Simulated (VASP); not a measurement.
# Tm2SiO (C2/m) in VASP: single point with PBE

Aim: the single point of Tm2SiO with PBE.

Everything below comes from runs of VASP 6.6.1. Logs are shortened: lines on timing, memory, paths and dates and some standing lists are left out, and cuts for length are marked.

## (1) The cell of the first run

Symmetry: C2/m, No. 12, monoclinic system. Conventional cell: a = 5.772 Å, b = 3.836 Å, c = 6.864 Å, α = 90.00°, β = 109.34°, γ = 90.00°. Within 3.0 Å of Tm (site symmetry m) lie 3 O at 2.25 to 2.59 Å and 3 Si at 2.77 to 2.92 Å. Within 4.1 Å of Si (site symmetry 2/m) lie 8 Tm at 2.77 to 4.01 Å and 6 Si at 3.47 to 3.84 Å and 6 O at 3.68 to 3.93 Å. Within 3.0 Å of O (site symmetry 2/m) lie 6 Tm at 2.25 to 2.59 Å.

The cell was generated, and may not be a known phase.

## (2) Single point, PBE

INCAR reads:

```
SYSTEM = Tm2SiO
PREC = Accurate ; ENCUT = 600
EDIFF = 1E-6 ; ISMEAR = 0
SIGMA = 0.15 ; LREAL = .False.
LASPH = .True. ; NELM = 200
ALGO = Normal ; ISIF = 2
LWAVE = .False. ; LCHARG = .True.
GGA = PE ; LELF = .True.
LVHAR = .True. ; NBANDS = 22
GGA_COMPAT = .False. ; LMAXMIX = 6
```

KPOINTS reads:

```
regular mesh
0
Gamma
  4 4 2
  0 0 0
```

POSCAR reads:

```
Tm2SiO
1.0
    2.8538156485     -1.9180196950     -0.4309353556
    2.8538156485      1.9180196950     -0.4309353556
   -2.4929169681      0.0000000000      6.9265223894
Tm Si O
2 1 1
Direct
    0.4374355984      0.4374355984      0.7090636823
    0.5625644016      0.5625644016      0.2909363177
    0.0000000000      0.0000000000      0.0000000000
    0.0000000000      0.0000000000      0.5000000000
```

Potentials or basis: VASP PAW PBE potentials, release 64 (Tm_3, Si, O), 4f in core.

Launch:

```
$ cat potpaw_PBE.64/Tm_3/POTCAR potpaw_PBE.64/Si/POTCAR potpaw_PBE.64/O/POTCAR > POTCAR
$ mpirun -np 1 vasp_std > vasp.out
```

OUTCAR:

```text
SYSTEM = Tm2SiO
   PREC = Accurate
   ENCUT = 600
   EDIFF = 1E-6
   ISMEAR = 0
   LREAL = .False.
   LASPH = .True.
   NELM = 200
   ISIF = 2
   GGA = PE

 ion  position               nearest neighbor table
   1  0.437  0.437  0.709-   4 2.25   4 2.59   4 2.59   3 2.77   3 2.77   3 2.92   2 3.39   2 3.39
                             2 3.48
   2  0.563  0.563  0.291-   4 2.25   4 2.59   4 2.59   3 2.77   3 2.77   3 2.92   1 3.39   1 3.39
                             1 3.48
   3  0.000  0.000  0.000-   2 2.77   2 2.77   1 2.77   1 2.77   2 2.92   1 2.92
   4  0.000  0.000  0.500-   1 2.25   2 2.25   2 2.59   2 2.59   1 2.59   1 2.59

  Warning from LATTYP: Got some problem with cell dimensions!
  Tried to take original basis but could not verify dimensions!
  LATTYP: Found a base centered monoclinic cell.
 ALAT       =     5.7723371476
 B/A-ratio  =     0.6645556716
 C/A-ratio  =     1.1891183712
 COS(beta)  =    -0.3311720243

  Lattice vectors:

 A1 = (  -2.8538156485,   1.9180196950,   0.4309353556)
 A2 = (  -2.8538156485,  -1.9180196950,   0.4309353556)
 A3 = (   3.2147143289,   0.0000000000,   6.0646516782)

Analysis of symmetry for initial positions (statically):
=====================================================================
 Subroutine PRICEL returns:
 Original cell was already a primitive cell.

 Routine SETGRP: Setting up the symmetry group for a
 base centered monoclinic supercell.

 Subroutine GETGRP returns: Found  4 space group operations
 (whereof  4 operations were pure point group operations)
 out of a pool of  4 trial point group operations.

The static configuration has the point symmetry C_2h.

Analysis of symmetry for dynamics (positions and initial velocities):
=====================================================================
 Subroutine PRICEL returns:
 Original cell was already a primitive cell.

 Routine SETGRP: Setting up the symmetry group for a
 base centered monoclinic supercell.

 Subroutine GETGRP returns: Found  4 space group operations
 (whereof  4 operations were pure point group operations)
 out of a pool of  4 trial point group operations.

The dynamic configuration has the point symmetry C_2h.

 Subroutine INISYM returns: Found  4 space group operations
 (whereof  4 operations are pure point group operations),
 and found     1 'primitive' translations

----------------------------------------------------------------------------------------

                                     Primitive cell

  volume of cell :      71.7061

  direct lattice vectors                    reciprocal lattice vectors
     2.853815648 -1.918019695 -0.430935356     0.185273143 -0.260685540  0.066681451
     2.853815648  1.918019695 -0.430935356     0.185273143  0.260685540  0.066681451
    -2.492916968  0.000000000  6.926522389     0.023053632  0.000000000  0.152669800

  length of vectors
     3.465367020  3.465367020  7.361477258     0.326694818  0.326694818  0.154400576

  position of ions in fractional coordinates (direct lattice)
     0.437435598  0.437435598  0.709063682
     0.562564402  0.562564402  0.290936318
     0.000000000  0.000000000  0.000000000
     0.000000000  0.000000000  0.500000000

  ion indices of the primitive-cell ions
   primitive index   ion index
                 1           1
                 2           2
                 3           3
                 4           4

----------------------------------------------------------------------------------------

 KPOINTS: regular mesh

Automatic generation of k-mesh.
 Grid dimensions read from file:
 generate k-points for:    4    4    2

 Generating k-lattice:

  Cartesian coordinates                     Fractional coordinates (reciprocal lattice)
     0.046318286 -0.065171385  0.016670363     0.250000000 -0.000000000  0.000000000
     0.046318286  0.065171385  0.016670363    -0.000000000  0.250000000  0.000000000
     0.011526816  0.000000000  0.076334900     0.000000000  0.000000000  0.500000000

  Length of vectors
     0.081673705  0.081673705  0.077200288

  Shift w.r.t. Gamma in fractional coordinates (k-lattice)
     0.000000000  0.000000000  0.000000000

 Subroutine IBZKPT returns following result:
 ===========================================

 Found     14 irreducible k-points:

 Following reciprocal coordinates:
            Coordinates               Weight
  0.000000  0.000000  0.000000      1.000000
  0.250000  0.000000  0.000000      4.000000
  0.500000  0.000000  0.000000      2.000000
  0.250000  0.250000  0.000000      2.000000
  0.500000  0.250000  0.000000      4.000000
 -0.250000  0.250000  0.000000      2.000000
  0.500000  0.500000  0.000000      1.000000
  0.000000  0.000000  0.500000      1.000000
  0.250000  0.000000  0.500000      4.000000
  0.500000  0.000000  0.500000      2.000000
  0.250000  0.250000  0.500000      2.000000
  0.500000  0.250000  0.500000      4.000000
 -0.250000  0.250000  0.500000      2.000000
  0.500000  0.500000  0.500000      1.000000
   k-points           NKPTS =     14   k-points in BZ     NKDIM =     14   number of bands    NBANDS=     22
   number of dos      NEDOS =    301   number of ions     NIONS =      4
   total plane-waves  NPLWV =  47040
   dimension x,y,z NGX =    28 NGY =   28 NGZ =   60
   dimension x,y,z NGXF=    56 NGYF=   56 NGZF=  120
   ions per type =               2   1   1
   NGX,Y,Z   is equivalent  to a cutoff of  13.43, 13.43, 13.55 a.u.
   NGXF,Y,Z  is equivalent  to a cutoff of  26.87, 26.87, 27.10 a.u.
 SYSTEM =  Tm2SiO
   PREC   = accura    normal or accurate (medium, high low for compatibility)
   ISTART =      0    job   : 0-new  1-cont  2-samecut
   ICHARG =      2    charge: 1-file 2-atom 10-const
   ISPIN  =      1    spin polarized calculation?
   LNONCOLLINEAR =      F non collinear calculations
   LSORBIT =      F    spin-orbit coupling
   LASPH  =      T    aspherical Exc in radial PAW
   ENCUT  =  600.0 eV  44.10 Ry    6.64 a.u.   6.92  6.92 14.70*2*pi/ulx,y,z
   NELM   =    200;   NELMIN=  2; NELMDL= -5     # of ELM steps
   EDIFF  = 0.1E-05   stopping-criterion for ELM
   LREAL  =      F    real-space projection
   EDIFFG = 0.1E-04   stopping-criterion for IOM
   NSW    =      0    number of steps for IOM
   IBRION =     -1    ionic relax: 0-MD 1-quasi-New 2-CG
   NFREE  =      0    steps in history (QN), initial steepest desc. (CG)
   ISIF   =      2    stress and relaxation
   ISYM   =      2    0-nonsym 1-usesym 2-fastsym
   POTIM  = 0.5000    time-step for ionic-motion
   TEBEG  =    0.0;   TEEND  =   0.0 temperature during run
   PSTRESS=    0.0 pullay stress
   NELECT =      28.0000    total number of electrons
   NUPDOWN=      -1.0000    fix difference up-down
   EMIN   =  10.00;   EMAX   =-10.00  energy-range for DOS
   EFERMI =   0.00;   METHOD = LEGACY
   ISMEAR =     0;   SIGMA  =   0.15  broadening in eV -4-tet -1-fermi 0-gaus
   EFERMI_NEDOS =   21; number of points for ismear=-14 and -15
   IALGO  =     38    algorithm
   IMIX   =      4    mixing-type and parameters
     AMIX     =   0.40;   BMIX     =  1.00
     AMIX_MAG =   1.60;   BMIX_MAG =  1.00
  volume/ion in A,a.u.               =      17.93       120.97
  Fermi-wavevector in a.u.,A,eV,Ry     =   1.196581  2.261211 19.480916  1.431807
  Thomas-Fermi vector in A             =   2.332518
   LORBIT       =      0    0 simple, 1 ext, 2 COOP (PROOUT), +10 PAW based schemes
   GGA     = PE    functional components
   LHFCALC =     F    Hartree Fock is set to
   AEXX    =    0.0000 exact exchange contribution
   IVDW    =     0    specifies the selected vdW correction
   LEPSILON=     F    determine dielectric tensor
   LRPA    =     F    only Hartree local field effects (RPA)
 non-spin polarized calculation
 Gauss-broadening in eV      SIGMA  =   0.15
  energy-cutoff  :      600.00
  volume of cell :       71.71
 maximum number of plane-waves:      2412
   NGX = 13   NGY = 13   NGZ = 29

 number of electron      28.0000006 magnetization

 Free energy of the ion-electron system (eV)
  ---------------------------------------------------
  ext. energy  EPLUGINS =         0.00000000
  ---------------------------------------------------
  free energy    TOTEN  =       -25.88534621 eV

  energy without entropy =      -25.86636166  energy(sigma->0) =      -25.87585393

 E-fermi :   5.4952     XC(G=0): -10.8168

 val. band max:        5.4374242489   @ k =   0.2500   0.0000   0.0000
 cond. band min:       5.5157011041   @ k =   0.0000   0.0000   0.5000
 fundamental gap:      0.0782768551
 Fermi energy:         5.4952081446

 k-point     1 :       0.0000    0.0000    0.0000
  band No.  band energies     occupation
      1     -20.5656      2.00000
      2     -19.9857      2.00000
      3     -19.9845      2.00000
      4     -19.9373      2.00000
      5     -19.9054      2.00000
      6     -19.8896      2.00000
[... 14 lines left out ...]
     21       8.7748      0.00000
     22       9.3716      0.00000

 k-point     2 :       0.2500    0.0000    0.0000
  band No.  band energies     occupation
      1     -20.4977      2.00000
      2     -20.2283      2.00000
      3     -20.0781      2.00000
      4     -19.9950      2.00000
      5     -19.9667      2.00000
      6     -19.9041      2.00000
[... 14 lines left out ...]
     21       9.7085      0.00000
     22      10.5050      0.00000

 k-point     3 :       0.5000    0.0000    0.0000
  band No.  band energies     occupation
      1     -20.5756      2.00000
      2     -20.3879      2.00000
      3     -20.1267      2.00000
      4     -20.0384      2.00000
      5     -19.9990      2.00000
      6     -19.9099      2.00000
[... 14 lines left out ...]
     21      10.3384      0.00000
     22      10.4306      0.00000
[... 226 lines left out ...]
 k-point    13 :      -0.2500    0.2500    0.5000
  band No.  band energies     occupation
      1     -20.4410      2.00000
      2     -20.2659      2.00000
      3     -20.2208      2.00000
      4     -20.0866      2.00000
      5     -20.0284      2.00000
      6     -20.0187      2.00000
[... 14 lines left out ...]
     21      10.0078      0.00000
     22      10.7301      0.00000

 k-point    14 :       0.5000    0.5000    0.5000
  band No.  band energies     occupation
      1     -20.5934      2.00000
      2     -20.3509      2.00000
      3     -20.1858      2.00000
      4     -20.1699      2.00000
      5     -20.0449      2.00000
      6     -20.0074      2.00000
[... 14 lines left out ...]
     21      11.3891      0.00000
     22      11.3912      0.00000

------------------------ aborting loop because EDIFF is reached ----------------------------------------

  FORCE on cell =-STRESS in cart. coord.  units (eV):
  Direction    XX          YY          ZZ          XY          YZ          ZX
  --------------------------------------------------------------------------------------
  -------------------------------------------------------------------------------------
  Total        0.5066546      0.0987275      0.3432088      0.0000000      0.0000000      0.1065573
  in kB       11.3205288      2.2059355      7.6685483      0.0000000      0.0000000      2.3808834
  external PRESSURE =       7.0650042 kB  Pullay stress =       0.0000000 kB

 VOLUME and BASIS-vectors are now :
 -----------------------------------------------------------------------------
  energy-cutoff  :      600.00
  volume of cell :       71.71
      direct lattice vectors                 reciprocal lattice vectors
     2.853815648 -1.918019695 -0.430935356     0.185273143 -0.260685540  0.066681451
     2.853815648  1.918019695 -0.430935356     0.185273143  0.260685540  0.066681451
    -2.492916968  0.000000000  6.926522389     0.023053632  0.000000000  0.152669800

 POSITION                                       TOTAL-FORCE (eV/Angst)
 -----------------------------------------------------------------------------------
      0.72908      0.00000      4.53433         0.081273      0.000000      0.019081
      2.48563      0.00000      1.53032        -0.081273      0.000000     -0.019081
      0.00000      0.00000      0.00000         0.000000      0.000000      0.000000
     -1.24646      0.00000      3.46326        -0.000000      0.000000      0.000000
 -----------------------------------------------------------------------------------
    total drift:                                0.000000     -0.000000     -0.000000

  FREE ENERGIE OF THE ION-ELECTRON SYSTEM (eV)
  ---------------------------------------------------
  free  energy   TOTEN  =       -25.8853462061 eV

  energy  without entropy=      -25.8663616588  energy(sigma->0) =      -25.87585393
```

Wall time 30 s (1 thread of AMD EPYC 7R43 (Zen 3), shared host); peak memory 0.18 GiB.

Results:

| Quantity | Value |
| --- | --- |
| Free energy | -25.8853 eV |
| Pressure | 0.7 GPa |
| Largest force | 0.083 eV/Å |
| Band gap on the k mesh | zero (bands 14 and 15 overlap by 1.73 eV) |

Forces on the atoms (eV/Å):
```
Tm   0.081  0.000  0.019
Tm  -0.081  0.000 -0.019
Si   0.000  0.000  0.000
O    0.000  0.000  0.000
```

Stress tensor (GPa, compression positive):
```
1.13 0.00 0.24
0.00 0.22 0.00
0.24 0.00 0.77
```

Levels at points of the mesh, in eV from the Fermi level:
```
           k point  band 11  band 12  band 13  band 14  band 15  band 16  band 17  band 18
(0.00, 0.00, 0.00)    -5.49    -2.16    -0.60     0.65     0.66     1.15     2.06     2.26
(0.50, 0.00, 0.00)    -5.48    -3.47    -1.88    -1.34     0.73     2.18     2.23     3.55
(0.50, 0.50, 0.00)    -5.59    -3.42    -1.68    -1.67    -1.08     2.22     3.27     3.63
(0.00, 0.00, 0.50)    -5.49    -4.18     0.02     0.38     1.31     1.37     1.55     2.08
(0.50, 0.00, 0.50)    -5.48    -3.95    -2.27    -0.48     0.41     1.12     2.90     3.54
(0.50, 0.50, 0.50)    -5.19    -3.85    -2.45    -1.16     0.35     0.40     2.54     2.89
```

Caveat: the k points lie up to 0.51 Å⁻¹ apart, too coarse for converged energies and pressures of a metal; spin-orbit coupling is left out, which moves the levels of the heavy elements; the 4f electrons are frozen in the core, so they carry no moment and show no levels; the run has no spin polarisation.

The gap in the log of VASP goes by the Fermi energy; the results here count the filled bands.